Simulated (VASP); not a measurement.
Runs of VASP 6.6.1 on SrCl2. The structure is that of space group Fm-3m (No. 225), or close to it. The cells are those of the table. 

| task | level | potentials or basis | cell | gap on the mesh (eV) | pressure (GPa) | relaxed volume (Å³/atom) |
| --- | --- | --- | --- | --- | --- | --- |
| single point | LDA | VASP PAW LDA potentials, release 64 (Sr_sv, Cl) | a = 4.807 Å, angles 60.0°, 3 atoms | 5.09 | 0.2 | - |
| single point | RPBE | VASP PAW PBE potentials, release 64 (Sr_sv, Cl) | a = 5.077 Å, angles 60.0°, 3 atoms | (c) | 0.1 | - |
| relaxation of cell and atoms | PBE | VASP PAW PBE potentials, release 64 (Sr_sv, Cl) | relaxed from a = 4.933 Å, angles 60.0°, 3 atoms | (a) | 0.1 | 29.07 |
| single point | PBE | VASP PAW PBE potentials, release 64 (Sr_sv, Cl) | a = 4.977 Å, angles 60.0°, 3 atoms | 5.24 | 0.1 | - |
| relaxation of cell and atoms | LDA | VASP PAW LDA potentials, release 64 (Sr_sv, Cl) | relaxed from a = 4.933 Å, angles 60.0°, 3 atoms | (b) | -0.1 | 26.36 |

Alike in all rows: no spin polarisation; k mesh 4 × 4 × 4; cutoff (eV) 500; smearing gaussian 0.01 eV.

Q: Fill in the values left out.

A: (a) 5.23; (b) 5.10; (c) 5.34.

Caveats: the PAW data sets were made with another functional, which shifts forces and pressure a little (at least some runs).

A k mesh can miss the band edges, and the runs leave out spin-orbit coupling on Sr.

Wall times with 3 atoms in the input: LDA single point, 5.4 s; LDA cell relaxation, 15 s; PBE cell relaxation, 19 s; PBE single point, 34 s; RPBE single point, 42 s. They ran on one MPI rank of Intel Xeon 8481C. Launch command: `mpirun -np 1 vasp_std > vasp.out`. Each time covers all that its run computed. The hosts were shared with other jobs, which can slow a run.
